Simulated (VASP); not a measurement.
# BP in VASP: notebook

Runs on BP. Level: LDA. Tasks: single point.

Program: VASP 6.6.1. These are calculated values, not measurements. Logs are shortened: lines on timing, memory, paths and dates and some standing lists are left out, and cuts for length are marked.

### 1 The cell of the first run

The cell holds a slab with vacuum, 2 atoms: a = 3.186 Å, b = 3.186 Å, c = 28.000 Å, α = 90.00°, β = 90.00°, γ = 120.00°.

### 2 Single point, LDA

INCAR

```
SYSTEM = BP
PREC = Accurate
ENCUT = 420
EDIFF = 1E-6
ISMEAR = 0
SIGMA = 0.02
LREAL = .False.
LASPH = .True.
NELM = 120
ALGO = Normal
ISIF = 2
LWAVE = .False.
LCHARG = .True.
LDIPOL = .True.
IDIPOL = 3
DIPOL = 0.5 0.5 0.500
LELF = .True.
LVHAR = .True.
LVACPOTAV = .True.
NBANDS = 11
GGA_COMPAT = .False.
NELMDL = -8
```

KPOINTS

```
Automatic mesh
0
Gamma
  12 12 1
  0 0 0
```

POSCAR

```
BP
1.0
    3.1860000000      0.0000000000      0.0000000000
   -1.5930000000      2.7591569364      0.0000000000
    0.0000000000      0.0000000000     28.0000000000
B P
1 1
Direct
    0.3333333333      0.6666666667      0.5051071429
    0.6666666667      0.3333333333      0.4948928571
```

Potentials or basis: VASP PAW LDA potentials, release 64 (B, P).

The run is started by

```bash
cat potpaw_LDA.64/B/POTCAR potpaw_LDA.64/P/POTCAR > POTCAR
mpirun -np 1 vasp_std > vasp.out
```

OUTCAR:

```text
SYSTEM = BP
   PREC = Accurate
   ENCUT = 420
   EDIFF = 1E-6
   ISMEAR = 0
   LREAL = .False.
   LASPH = .True.
   NELM = 120
   ISIF = 2
   NELMDL = -8

 ion  position               nearest neighbor table
   1  0.333  0.667  0.505-   2 1.86   2 1.86   2 1.86
   2  0.667  0.333  0.495-   1 1.86   1 1.86   1 1.86

  LATTYP: Found a hexagonal cell.
 ALAT       =     3.1860000000
 C/A-ratio  =     8.7884494664

  Lattice vectors:

 A1 = (   3.1860000000,   0.0000000000,   0.0000000000)
 A2 = (  -1.5930000000,   2.7591569364,   0.0000000000)
 A3 = (   0.0000000000,   0.0000000000,  28.0000000000)

Analysis of symmetry for initial positions (statically):
=====================================================================
 Subroutine PRICEL returns:
 Original cell was already a primitive cell.

 Routine SETGRP: Setting up the symmetry group for a
 hexagonal supercell.

 Subroutine GETGRP returns: Found  6 space group operations
 (whereof  6 operations were pure point group operations)
 out of a pool of 24 trial point group operations.

The static configuration has the point symmetry C_3v.

Analysis of symmetry for dynamics (positions and initial velocities):
=====================================================================
 Subroutine PRICEL returns:
 Original cell was already a primitive cell.

 Routine SETGRP: Setting up the symmetry group for a
 hexagonal supercell.

 Subroutine GETGRP returns: Found  6 space group operations
 (whereof  6 operations were pure point group operations)
 out of a pool of 24 trial point group operations.

The dynamic configuration has the point symmetry C_3v.

 Subroutine INISYM returns: Found  6 space group operations
 (whereof  6 operations are pure point group operations),
 and found     1 'primitive' translations

----------------------------------------------------------------------------------------

                                     Primitive cell

  volume of cell :     246.1389

  direct lattice vectors                    reciprocal lattice vectors
     3.186000000  0.000000000  0.000000000     0.313873195  0.181214774  0.000000000
    -1.593000000  2.759156936  0.000000000     0.000000000  0.362429548  0.000000000
     0.000000000  0.000000000 28.000000000     0.000000000  0.000000000  0.035714286

  length of vectors
     3.186000000  3.186000000 28.000000000     0.362429548  0.362429548  0.035714286

  position of ions in fractional coordinates (direct lattice)
     0.333333333  0.666666667  0.505107143
     0.666666667  0.333333333  0.494892857

  ion indices of the primitive-cell ions
   primitive index   ion index
                 1           1
                 2           2

----------------------------------------------------------------------------------------

 KPOINTS: Automatic mesh

Automatic generation of k-mesh.
 Grid dimensions read from file:
 generate k-points for:   12   12    1

 Generating k-lattice:

  Cartesian coordinates                     Fractional coordinates (reciprocal lattice)
     0.026156100  0.015101231  0.000000000     0.083333333  0.000000000  0.000000000
     0.000000000  0.030202462  0.000000000     0.000000000  0.083333333  0.000000000
     0.000000000  0.000000000  0.035714286     0.000000000  0.000000000  1.000000000

  Length of vectors
     0.030202462  0.030202462  0.035714286

  Shift w.r.t. Gamma in fractional coordinates (k-lattice)
     0.000000000  0.000000000  0.000000000

 Subroutine IBZKPT returns following result:
 ===========================================

 Found     19 irreducible k-points:

 Following reciprocal coordinates:
            Coordinates               Weight
  0.000000  0.000000  0.000000      1.000000
  0.083333 -0.000000  0.000000      6.000000
  0.166667 -0.000000  0.000000      6.000000
  0.250000 -0.000000  0.000000      6.000000
  0.333333 -0.000000  0.000000      6.000000
  0.416667  0.000000  0.000000      6.000000
[... 11 lines left out ...]
  0.333333  0.250000  0.000000     12.000000
  0.333333  0.333333  0.000000      2.000000
   k-points           NKPTS =     19   k-points in BZ     NKDIM =     19   number of bands    NBANDS=     11
   number of dos      NEDOS =    301   number of ions     NIONS =      2
   total plane-waves  NPLWV = 110592
   dimension x,y,z NGX =    24 NGY =   24 NGZ =  192
   dimension x,y,z NGXF=    48 NGYF=   48 NGZF=  384
   ions per type =               1   1
   NGX,Y,Z   is equivalent  to a cutoff of  12.52, 12.52, 11.40 a.u.
   NGXF,Y,Z  is equivalent  to a cutoff of  25.05, 25.05, 22.80 a.u.
 SYSTEM =  BP
   PREC   = accura    normal or accurate (medium, high low for compatibility)
   ISTART =      0    job   : 0-new  1-cont  2-samecut
   ICHARG =      2    charge: 1-file 2-atom 10-const
   ISPIN  =      1    spin polarized calculation?
   LNONCOLLINEAR =      F non collinear calculations
   LSORBIT =      F    spin-orbit coupling
   LASPH  =      T    aspherical Exc in radial PAW
   ENCUT  =  420.0 eV  30.87 Ry    5.56 a.u.   5.32  5.32 46.79*2*pi/ulx,y,z
   NELM   =    120;   NELMIN=  2; NELMDL= -8     # of ELM steps
   EDIFF  = 0.1E-05   stopping-criterion for ELM
   LREAL  =      F    real-space projection
   EDIFFG = 0.1E-04   stopping-criterion for IOM
   NSW    =      0    number of steps for IOM
   IBRION =     -1    ionic relax: 0-MD 1-quasi-New 2-CG
   NFREE  =      0    steps in history (QN), initial steepest desc. (CG)
   ISIF   =      2    stress and relaxation
   ISYM   =      2    0-nonsym 1-usesym 2-fastsym
   POTIM  = 0.5000    time-step for ionic-motion
   TEBEG  =    0.0;   TEEND  =   0.0 temperature during run
   PSTRESS=    0.0 pullay stress
   NELECT =       8.0000    total number of electrons
   NUPDOWN=      -1.0000    fix difference up-down
   EMIN   =  10.00;   EMAX   =-10.00  energy-range for DOS
   EFERMI =   0.00;   METHOD = LEGACY
   ISMEAR =     0;   SIGMA  =   0.02  broadening in eV -4-tet -1-fermi 0-gaus
   EFERMI_NEDOS =   21; number of points for ismear=-14 and -15
   IALGO  =     38    algorithm
   IMIX   =      4    mixing-type and parameters
     AMIX     =   0.40;   BMIX     =  1.00
     AMIX_MAG =   1.60;   BMIX_MAG =  1.00
  volume/ion in A,a.u.               =     123.07       830.51
  Fermi-wavevector in a.u.,A,eV,Ry     =   0.522450  0.987287  3.713765  0.272954
  Thomas-Fermi vector in A             =   1.541261
   LORBIT       =      0    0 simple, 1 ext, 2 COOP (PROOUT), +10 PAW based schemes
   GGA     = CA    functional components
   LHFCALC =     F    Hartree Fock is set to
   AEXX    =    0.0000 exact exchange contribution
   IVDW    =     0    specifies the selected vdW correction
   LEPSILON=     F    determine dielectric tensor
   LRPA    =     F    only Hartree local field effects (RPA)
 non-spin polarized calculation
 Gauss-broadening in eV      SIGMA  =   0.02
  energy-cutoff  :      420.00
  volume of cell :      246.14
 maximum number of plane-waves:      4881
 NGX is ok and might be reduce to    24
   NGX = 11   NGY = 11   NGZ = 93

 number of electron       8.0000000 magnetization

 dipolmoment           0.000000      0.000000      0.004474 electrons x Angstroem

 Free energy of the ion-electron system (eV)
  ---------------------------------------------------
  ext. energy  EPLUGINS =         0.00000000
  ---------------------------------------------------
  free energy    TOTEN  =       -13.22136345 eV

  energy without entropy =      -13.22136345  energy(sigma->0) =      -13.22136345

 E-fermi :  -4.1046     XC(G=0):  -1.6018

 val. band max:       -4.2301736650   @ k =   0.3333   0.3333   0.0000
 cond. band min:      -3.2371959808   @ k =   0.3333   0.3333   0.0000
 fundamental gap:      0.9929776842
 Fermi energy:        -4.1045911164

 k-point     1 :       0.0000    0.0000    0.0000
  band No.  band energies     occupation
      1     -17.7063      2.00000
      2      -8.3382      2.00000
      3      -5.4403      2.00000
      4      -5.4403      2.00000
      5      -0.7908      0.00000
      6       0.7182      0.00000
      7       0.7182      0.00000
      8       0.9250      0.00000
      9       1.1742      0.00000
     10       1.5436      0.00000
     11       1.6247      0.00000

 k-point     2 :       0.0833   -0.0000    0.0000
  band No.  band energies     occupation
      1     -17.5982      2.00000
      2      -8.2229      2.00000
      3      -5.9930      2.00000
      4      -5.6536      2.00000
      5      -0.6882      0.00000
      6       0.5191      0.00000
      7       1.0616      0.00000
      8       1.1497      0.00000
      9       1.3153      0.00000
     10       1.7188      0.00000
     11       1.7917      0.00000

 k-point     3 :       0.1667   -0.0000    0.0000
  band No.  band energies     occupation
      1     -17.2770      2.00000
      2      -7.8807      2.00000
      3      -7.2886      2.00000
      4      -6.1431      2.00000
      5      -0.4601      0.00000
      6       0.1535      0.00000
      7       1.4613      0.00000
      8       1.7192      0.00000
      9       2.1007      0.00000
     10       2.1470      0.00000
     11       2.2796      0.00000
[... 197 lines left out ...]
 k-point    18 :       0.3333    0.2500    0.0000
  band No.  band energies     occupation
      1     -14.4304      2.00000
      2     -11.7641      2.00000
      3      -9.8092      2.00000
      4      -4.6840      2.00000
      5      -2.8495      0.00000
      6       2.0006      0.00000
      7       2.8971      0.00000
      8       4.0813      0.00000
      9       5.1276      0.00000
     10       5.9888      0.00000
     11       6.2615      0.00000

 k-point    19 :       0.3333    0.3333    0.0000
  band No.  band energies     occupation
      1     -14.1619      2.00000
      2     -11.8248      2.00000
      3     -10.2681      2.00000
      4      -4.2302      2.00000
      5      -3.2372      0.00000
      6       1.7458      0.00000
      7       3.6852      0.00000
      8       4.6189      0.00000
      9       5.6539      0.00000
     10       6.3003      0.00000
     11       6.6204      0.00000

------------------------ aborting loop because EDIFF is reached ----------------------------------------

  FORCE on cell =-STRESS in cart. coord.  units (eV):
  Direction    XX          YY          ZZ          XY          YZ          ZX
  --------------------------------------------------------------------------------------
  -------------------------------------------------------------------------------------
  Total       -0.6112996     -0.6112996     -0.2793147      0.0000000      0.0000000     -0.0000000
  in kB       -3.9790967     -3.9790967     -1.8181269      0.0000000      0.0000000     -0.0000000
  external PRESSURE =      -3.2587734 kB  Pullay stress =       0.0000000 kB

 VOLUME and BASIS-vectors are now :
 -----------------------------------------------------------------------------
  energy-cutoff  :      420.00
  volume of cell :      246.14
      direct lattice vectors                 reciprocal lattice vectors
     3.186000000  0.000000000  0.000000000     0.313873195  0.181214774  0.000000000
    -1.593000000  2.759156936  0.000000000     0.000000000  0.362429548  0.000000000
     0.000000000  0.000000000 28.000000000     0.000000000  0.000000000  0.035714286

 POSITION                                       TOTAL-FORCE (eV/Angst)
 -----------------------------------------------------------------------------------
     -0.00000      1.83944     14.14300         0.000000      0.000000     -0.961781
      1.59300      0.91972     13.85700        -0.000000     -0.000000      0.961781
 -----------------------------------------------------------------------------------
    total drift:                                0.000000      0.000000      0.000061

  FREE ENERGIE OF THE ION-ELECTRON SYSTEM (eV)
  ---------------------------------------------------
  free  energy   TOTEN  =       -13.2213634538 eV

  energy  without entropy=      -13.2213634538  energy(sigma->0) =      -13.22136345

 vacuum level on the upper side and lower side of the slab         1.226         1.134
```

Run time: 1.8 min. Hardware: 1 thread of Intel Xeon (Emerald Rapids), shared host; peak memory 0.26 GiB.

What came out:

```
Free energy            : -13.2214 eV
Largest force          : 0.962 eV/Å
Band gap on the k mesh : 0.99 eV
```

Forces on the atoms (eV/Å):
```
B    0.000  0.000 -0.962
P    0.000  0.000  0.962
```

Levels at points of the mesh, in eV from the valence-band top:
```csv
k point,band 1,band 2,band 3,band 4,band 5,band 6,band 7,band 8
"(0.00, 0.00, 0.00)",-13.48,-4.11,-1.21,-1.21,3.44,4.95,4.95,5.16
"(0.50, 0.00, 0.00)",-10.60,-8.07,-3.26,-0.99,1.39,3.15,7.94,8.56
```

(Continued in part 2 of 2.)
